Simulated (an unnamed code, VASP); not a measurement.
MgW in VASP and in the unnamed code

```
Mg W
1.0
     1.66601   -2.16157    0.00000
     1.66601    2.16157    0.00000
     0.00000    0.00000    4.75347
Mg W
1 1
Direct
  0.50000 0.50000 0.00000
  0.00000 0.00000 0.50000
```

Change from the starting cell: the structure that the rattled cell fell into.

Alike in both runs: task relaxation of cell and atoms; functional PBE; k mesh 16 × 16 × 10; occupations gaussian, width 0.1 eV; no spin polarisation.

|  | VASP | unnamed code |
| --- | --- | --- |
| version | VASP 6.6.1 | unnamed code |
| potentials or method | VASP PAW PBE potentials, release 64 (Mg, W_sv) | scalar-relativistic, plane waves, PAW |
| plane-wave cutoff (eV) | 600 | 420 |
| valence electrons in the cell | 16 | 24 |

The unnamed code gave:

| Item | Value |
| --- | --- |
| gap on the k mesh at the Fermi level, each at its own relaxed structure (eV) | none |
| relaxed volume (Å³/atom) | 17.11 |
| relaxed length of the cell vector where the two differ most in proportion (Å) | 4.745 |

Task: Estimate VASP's values.

Result: gap on the k mesh at the Fermi level, each at its own relaxed structure (eV): none; relaxed volume (Å³/atom): 17.12; relaxed length of the cell vector where the two differ most in proportion (Å): 4.742.

A gap of «none» marks a metal or a gap that the smearing closes. VASP's potentials hold 16 valence electrons a cell and the unnamed code's 24, so a difference there can come from the potentials and not from the codes.

Spin-orbit coupling is off throughout.

How long it took:

- unnamed code: 41 s of wall time on 1 thread of an Intel Xeon Platinum 8488C (Sapphire Rapids), started by `dft run input.yaml --threads 1 --pin off --max-ram 2560MiB --backend cpu --events-out ev --progress --plain --runs-dir out`.

Each run was timed once on a host shared with other jobs, which can slow it. The unnamed code's time covers its whole relaxation, of 5 steps. The unnamed code was a development build.
